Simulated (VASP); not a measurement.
# Cr (Pm-3m) in VASP: further runs, part 3 of 3

VASP 6.6.1.

### Step 5. Single point, revPBE, collinear spin, antiferromagnetic start (14.14 Å³/atom)

This run uses another cell than the first one, of 14.14 Å³/atom.

The input, INCAR:

```
  PREC = Accurate
  ENCUT = 520
  EDIFF = 1E-6
  ISMEAR = -1
  SIGMA = 0.05
  LREAL = False
  LASPH = True
  NELM = 150
  ALGO = Normal
  ISIF = 2
  LWAVE = False
  LCHARG = True
  ISPIN = 2
  MAGMOM = 1.93 -1.93
  LORBIT = 11
  LMAXMIX = 4
  GGA = RE
  LELF = True
  LVHAR = True
  NBANDS = 23
```

The input, KPOINTS:

```
Automatic mesh
0
Gamma
  13 13 13
```

The input, POSCAR:

```
Cr
1.0
    0.0000000000      2.4182163431      2.4182163431
    2.4182163431      0.0000000000      2.4182163431
    2.4182163431      2.4182163431      0.0000000000
Cr
2
Direct
    0.0000000000      0.0000000000      0.0000000000
    0.5000000000      0.5000000000      0.5000000000
```

Potentials or basis: VASP PAW PBE potentials, release 64 (Cr_pv).

On the command line:

```sh
cat potpaw_PBE.64/Cr_pv/POTCAR > POTCAR
mpirun -np 1 vasp_std > vasp.out
```

OUTCAR:

```text
PREC = Accurate
   ENCUT = 520
   EDIFF = 1E-6
   ISMEAR = -1
   LREAL = False
   LASPH = True
   NELM = 150
   ISIF = 2
   ISPIN = 2
   LORBIT = 11
   GGA = RE

 ion  position               nearest neighbor table
   1  0.000  0.000  0.000-   2 2.42   2 2.42   2 2.42   2 2.42   2 2.42   2 2.42
   2  0.500  0.500  0.500-   1 2.42   1 2.42   1 2.42   1 2.42   1 2.42   1 2.42

  LATTYP: Found a face centered cubic cell.
 ALAT       =     4.8364326862

  Lattice vectors:

 A1 = (   0.0000000000,   2.4182163431,   2.4182163431)
 A2 = (   2.4182163431,   0.0000000000,   2.4182163431)
 A3 = (   2.4182163431,   2.4182163431,   0.0000000000)

Analysis of symmetry for initial positions (statically):
=====================================================================
 Subroutine PRICEL returns following result:

  LATTYP: Found a simple cubic cell.
 ALAT       =     2.4182163431
[... 12 lines left out ...]
 Subroutine GETGRP returns: Found 48 space group operations
 (whereof 48 operations were pure point group operations)
 out of a pool of 48 trial point group operations.

The static configuration has the point symmetry O_h .

Analysis of symmetry for dynamics (positions and initial velocities):
=====================================================================
 Subroutine PRICEL returns following result:

  LATTYP: Found a simple cubic cell.
 ALAT       =     2.4182163431
[... 12 lines left out ...]
 Subroutine GETGRP returns: Found 48 space group operations
 (whereof 48 operations were pure point group operations)
 out of a pool of 48 trial point group operations.

The dynamic configuration has the point symmetry O_h .

Analysis of structural, dynamic, and magnetic symmetry:
=====================================================================
 Subroutine PRICEL returns following result:

  LATTYP: Found a simple cubic cell.
 ALAT       =     2.4182163431
[... 12 lines left out ...]
 Subroutine GETGRP returns: Found 48 space group operations
 (whereof 48 operations were pure point group operations)
 out of a pool of 48 trial point group operations.

The overall configuration has the point symmetry O_h .

 Subroutine INISYM returns: Found 48 space group operations
 (whereof 48 operations are pure point group operations),
 and found     2 'primitive' translations

----------------------------------------------------------------------------------------

                                     Primitive cell

  volume of cell :      14.1412

  direct lattice vectors                    reciprocal lattice vectors
    -2.418216343  0.000000000  0.000000000    -0.413527931  0.000000000  0.000000000
     0.000000000  0.000000000  2.418216343     0.000000000  0.000000000  0.413527931
     0.000000000  2.418216343  0.000000000     0.000000000  0.413527931  0.000000000

  length of vectors
     2.418216343  2.418216343  2.418216343     0.413527931  0.413527931  0.413527931

  position of ions in fractional coordinates (direct lattice)
     0.000000000  0.000000000  0.000000000

  ion indices of the primitive-cell ions
   primitive index   ion index
                 1           1

----------------------------------------------------------------------------------------

[... 62 lines left out ...]
   ICHARG =      2    charge: 1-file 2-atom 10-const
   ISPIN  =      2    spin polarized calculation?
   LNONCOLLINEAR =      F non collinear calculations
   LSORBIT =      F    spin-orbit coupling
   LASPH  =      T    aspherical Exc in radial PAW
   ENCUT  =  520.0 eV  38.22 Ry    6.18 a.u.   6.36  6.36  6.36*2*pi/ulx,y,z
   NELM   =    150;   NELMIN=  2; NELMDL= -5     # of ELM steps
   EDIFF  = 0.1E-05   stopping-criterion for ELM
   LREAL  =      F    real-space projection
   EDIFFG = 0.1E-04   stopping-criterion for IOM
   NSW    =      0    number of steps for IOM
   IBRION =     -1    ionic relax: 0-MD 1-quasi-New 2-CG
   NFREE  =      0    steps in history (QN), initial steepest desc. (CG)
   ISIF   =      2    stress and relaxation
   ISYM   =      2    0-nonsym 1-usesym 2-fastsym
   POTIM  = 0.5000    time-step for ionic-motion
   TEBEG  =    0.0;   TEEND  =   0.0 temperature during run
   PSTRESS=    0.0 pullay stress
   NELECT =      24.0000    total number of electrons
   NUPDOWN=      -1.0000    fix difference up-down
   EMIN   =  10.00;   EMAX   =-10.00  energy-range for DOS
   EFERMI =   0.00;   METHOD = LEGACY
   ISMEAR =    -1;   SIGMA  =   0.05  broadening in eV -4-tet -1-fermi 0-gaus
   EFERMI_NEDOS =   21; number of points for ismear=-14 and -15
   IALGO  =     38    algorithm
   IMIX   =      4    mixing-type and parameters
     AMIX     =   0.40;   BMIX     =  1.00
     AMIX_MAG =   1.60;   BMIX_MAG =  1.00
  volume/ion in A,a.u.               =      14.14        95.43
  Fermi-wavevector in a.u.,A,eV,Ry     =   1.549911  2.928907 32.684243  2.402224
  Thomas-Fermi vector in A             =   2.654650
   LORBIT       =     11    0 simple, 1 ext, 2 COOP (PROOUT), +10 PAW based schemes
   GGA     = RE    functional components
   LHFCALC =     F    Hartree Fock is set to
   AEXX    =    0.0000 exact exchange contribution
   IVDW    =     0    specifies the selected vdW correction
   LEPSILON=     F    determine dielectric tensor
   LRPA    =     F    only Hartree local field effects (RPA)
 spin polarized calculation
  energy-cutoff  :      520.00
  volume of cell :       28.28
 maximum number of plane-waves:       772
 NGX is ok and might be reduce to    28

 number of electron      24.0000010 magnetization      -0.0000000

 number of electron      24.0000010 magnetization       0.0000000

 Free energy of the ion-electron system (eV)
  ---------------------------------------------------
  ext. energy  EPLUGINS =         0.00000000
  ---------------------------------------------------
  free energy    TOTEN  =       -16.25065837 eV

  energy without entropy =      -16.23336921  energy(sigma->0) =      -16.24201379

 E-fermi :   8.4568     XC(G=0): -12.2564

 val. band max:        8.4560362530   @ k =  -0.4615   0.4615   0.0769
 cond. band min:       8.4576795606   @ k =  -0.3846   0.4615   0.1538
 fundamental gap:      0.0016433076
 Fermi energy:         8.4568405334

 spin component 1

 k-point     1 :       0.0000    0.0000    0.0000
  band No.  band energies     occupation
      1     -35.0992      1.00000
      2     -35.0992      1.00000
      3     -35.0992      1.00000
      4     -32.8865      1.00000
      5     -32.8865      1.00000
      6     -32.8865      1.00000
[... 613 lines left out ...]
     22      19.0791      0.00000
     23      21.7232      0.00000

 [... further k-points ...]

 spin component 2

 k-point     1 :       0.0000    0.0000    0.0000
  band No.  band energies     occupation
      1     -35.0992      1.00000
      2     -35.0992      1.00000
      3     -35.0992      1.00000
      4     -32.8865      1.00000
      5     -32.8865      1.00000
      6     -32.8865      1.00000
[... 613 lines left out ...]
     22      19.0791      0.00000
     23      21.7232      0.00000

 [... further k-points ...]

------------------------ aborting loop because EDIFF is reached ----------------------------------------

  FORCE on cell =-STRESS in cart. coord.  units (eV):
  Direction    XX          YY          ZZ          XY          YZ          ZX
  --------------------------------------------------------------------------------------
  -------------------------------------------------------------------------------------
  Total        0.0912834      0.0912834      0.0912834     -0.0000000     -0.0000000     -0.0000000
  in kB        5.1711452      5.1711452      5.1711452     -0.0000000     -0.0000000     -0.0000000
  external PRESSURE =       5.1711452 kB  Pullay stress =       0.0000000 kB

 VOLUME and BASIS-vectors are now :
 -----------------------------------------------------------------------------
  energy-cutoff  :      520.00
  volume of cell :       28.28
      direct lattice vectors                 reciprocal lattice vectors
     0.000000000  2.418216343  2.418216343    -0.206763965  0.206763965  0.206763965
     2.418216343  0.000000000  2.418216343     0.206763965 -0.206763965  0.206763965
     2.418216343  2.418216343  0.000000000     0.206763965  0.206763965 -0.206763965

 POSITION                                       TOTAL-FORCE (eV/Angst)
 -----------------------------------------------------------------------------------
      0.00000      0.00000      0.00000         0.000000      0.000000     -0.000000
      2.41822      2.41822      2.41822        -0.000000     -0.000000      0.000000
 -----------------------------------------------------------------------------------
    total drift:                                0.000000      0.000000      0.000000

  FREE ENERGIE OF THE ION-ELECTRON SYSTEM (eV)
  ---------------------------------------------------
  free  energy   TOTEN  =       -16.2506583732 eV

  energy  without entropy=      -16.2333692092  energy(sigma->0) =      -16.24201379

 total charge

# of ion       s       p       d       tot
------------------------------------------
    1        0.424   6.230   4.275  10.928
    2        0.424   6.230   4.275  10.928
--------------------------------------------------
tot          0.848  12.459   8.550  21.857

 magnetization (x)

# of ion       s       p       d       tot
------------------------------------------
    1        0.035  -0.018   2.096   2.113
    2       -0.035   0.018  -2.096  -2.113
--------------------------------------------------
tot          0.000   0.000   0.000   0.000
```

stdout:

```text
POSCAR found type information on POSCAR Cr
 POSCAR found :  1 types and       2 ions
 scaLAPACK will be used
 -----------------------------------------------------------------------------
|                                                                             |
|                                                                             |
|     You enforced a specific xc type in the INCAR file but a different       |
|     I HOPE YOU KNOW WHAT YOU ARE DOING!                                     |
|                                                                             |
 -----------------------------------------------------------------------------

 LDA part: xc-table for (Slater+PW92), standard interpolation
 POSCAR, INCAR and KPOINTS ok, starting setup
 FFT: planning ... GRIDC
 FFT: planning ... GRID_SOFT
 FFT: planning ... GRID
 WAVECAR not read
 entering main loop
```

Wall time 2.1 min (1 thread of Intel Xeon Platinum 8488C (Sapphire Rapids), shared host); peak memory 0.22 GiB.

Results:

| Property | Result |
| --- | --- |
| Free energy | -16.2507 eV |
| Pressure | 0.5 GPa |
| Band gap on the k mesh | zero (filled and empty bands overlap) |
| Net moment | 0.00 μB per cell |
| Site moments | Cr +2.11, -2.11 μB |
| Valence electrons inside the program's atomic spheres | Cr 10.93 |

Caveat: an empty level that is flat over the whole mesh can mark a ghost state of the potentials, or a narrow d or f band; the antiferromagnetic order is the one typed at the start, and another may lie lower; the PAW data sets were made with another functional, which shifts forces and pressure a little.

### Step 6. Single point, revPBE, collinear spin, antiferromagnetic start (14.71 Å³/atom)

This run uses another cell than the first one, of 14.71 Å³/atom.

The input, INCAR:

```
  PREC = Accurate
  ENCUT = 520
  EDIFF = 1E-6
  ISMEAR = -1
  SIGMA = 0.05
  LREAL = F
  LASPH = T
  NELM = 150
  ALGO = Normal
  ISIF = 2
  LWAVE = F
  LCHARG = T
  ISPIN = 2
  MAGMOM = 1.93 -1.93
  LORBIT = 11
  LMAXMIX = 4
  GGA = RE
  LELF = T
  LVHAR = T
  NBANDS = 23
```

The input, KPOINTS:

```
regular mesh
0
Gamma
  13 13 13
```

The input, POSCAR:

```
Cr
1.0
    0.0000000000      2.4500386285      2.4500386285
    2.4500386285      0.0000000000      2.4500386285
    2.4500386285      2.4500386285      0.0000000000
Cr
2
Direct
    0.0000000000      0.0000000000      0.0000000000
    0.5000000000      0.5000000000      0.5000000000
```

Potentials or basis: VASP PAW PBE potentials, release 64 (Cr_pv).

On the command line:

```sh
cat potpaw_PBE.64/Cr_pv/POTCAR > POTCAR
mpirun -np 1 vasp_std > vasp.out
```

Run time: 2.2 min. Hardware: 1 thread of Intel Xeon Platinum 8488C (Sapphire Rapids), shared host; peak memory 0.22 GiB.

It converged, with:

```yaml
Free_energy: -16.2497 eV
Pressure: -0.9 GPa
Band_gap_on_the_k_mesh: zero (filled and empty bands overlap)
Net_moment: 0.00 μB per cell
Site_moments: Cr +2.40, -2.40 μB
Valence_electrons_inside_the_program's_atomic_spheres: Cr 10.88
```

Levels at points of the mesh, in eV from the Fermi level:
Spin up:
| k point | band 10 | band 11 | band 12 | band 13 | band 14 | band 15 |
| --- | --- | --- | --- | --- | --- | --- |
| (0.00, 0.00, 0.00) | -2.23 | -2.23 | -2.23 | 2.84 | 2.84 | 2.84 |
Spin down:
```tsv
k point	band 9	band 10	band 11	band 12	band 13	band 14	band 15	band 16
(0.00, 0.00, 0.00)	-2.42	-2.23	-2.23	-2.23	2.84	2.84	2.84	3.91
```

Caveat: the antiferromagnetic order is the one typed at the start, and another may lie lower; the PAW data sets were made with another functional, which shifts forces and pressure a little.

### Step 7. Single point, revPBE, collinear spin, antiferromagnetic start (15.84 Å³/atom)

This run uses another cell than the first one, of 15.84 Å³/atom.

The input, INCAR:

```
SYSTEM = Cr
PREC = Accurate ; ENCUT = 520
EDIFF = 1E-6 ; ISMEAR = -1
SIGMA = 0.05 ; LREAL = .FALSE.
LASPH = .TRUE. ; NELM = 150
ALGO = Normal ; ISIF = 2
LWAVE = .FALSE. ; LCHARG = .TRUE.
ISPIN = 2 ; MAGMOM = 1.93 -1.93
LORBIT = 11 ; LMAXMIX = 4
GGA = RE ; LELF = .TRUE.
LVHAR = .TRUE. ; NBANDS = 23
```

The input, KPOINTS:

```
regular mesh
0
G
  13 13 13
  0 0 0
```

The input, POSCAR:

```
Cr
1.0
    0.0000000000      2.5113148197      2.5113148197
    2.5113148197      0.0000000000      2.5113148197
    2.5113148197      2.5113148197      0.0000000000
Cr
2
Direct
    0.0000000000      0.0000000000      0.0000000000
    0.5000000000      0.5000000000      0.5000000000
```

On the command line:

```sh
cat potpaw_PBE.64/Cr_pv/POTCAR > POTCAR
mpirun -np 1 vasp_std > vasp.out
```

It took 1.8 min on 1 thread of Intel Xeon Platinum 8488C (Sapphire Rapids), shared host; peak memory 0.22 GiB.

It converged, with:

```yaml
Free_energy: -16.2192 eV
Pressure: -3.6 GPa
Band_gap_on_the_k_mesh: zero (filled and empty bands overlap)
Net_moment: 0.00 μB per cell
Site_moments: Cr +2.77, -2.77 μB
Valence_electrons_inside_the_program's_atomic_spheres: Cr 10.78
```

Levels at points of the mesh, in eV from the Fermi level:
Spin up:
| k point | band 9 | band 10 | band 11 | band 12 | band 13 | band 14 | band 15 | band 16 |
| --- | --- | --- | --- | --- | --- | --- | --- | --- |
| (0.00, 0.00, 0.00) | -2.20 | -2.04 | -2.04 | -2.04 | 2.83 | 2.83 | 2.83 | 3.79 |
Spin down:
```tsv
k point	band 8	band 9	band 10	band 11	band 12	band 13	band 14	band 15	band 16	band 17
(0.00, 0.00, 0.00)	-2.20	-2.20	-2.04	-2.04	-2.04	2.83	2.83	2.83	3.79	3.79
```

Caveat: the cell stands under tension; the antiferromagnetic order is the one typed at the start, and another may lie lower; the PAW data sets were made with another functional, which shifts forces and pressure a little.

### Step 8. Overview

| cell | gap on the mesh (eV) | pressure (GPa) | moment (μB) |
| --- | --- | --- | --- |
| a = 3.326 Å, angles 60.0°, 2 atoms | none | 5.9 | 0.00 |
| a = 3.374 Å, angles 60.0°, 2 atoms | none | 2.9 | 0.00 |
| a = 3.420 Å, angles 60.0°, 2 atoms | none | 0.5 | 0.00 |
| a = 3.465 Å, angles 60.0°, 2 atoms | none | -0.9 | 0.00 |
| a = 3.552 Å, angles 60.0°, 2 atoms | none | -3.6 | 0.00 |

Alike in all rows: task single point; level revPBE; potentials or basis VASP PAW PBE potentials, release 64 (Cr_pv); spin collinear, antiferromagnetic start; k mesh 13 × 13 × 13; cutoff (eV) 520; smearing fermi-dirac 0.05 eV.

Caveats: the antiferromagnetic order is the one typed at the start, and another may lie lower; the PAW data sets were made with another functional, which shifts forces and pressure a little; an empty level that is flat over the whole mesh can mark a ghost state of the potentials, or a narrow d or f band (at least some runs); the cell stands under pressure (at least some runs); the cell stands under tension (at least some runs).

Total energies depend on the potentials used, so only differences within one code and one set of settings carry meaning.

The gap in the log of VASP goes by the Fermi energy; the results here count the filled bands.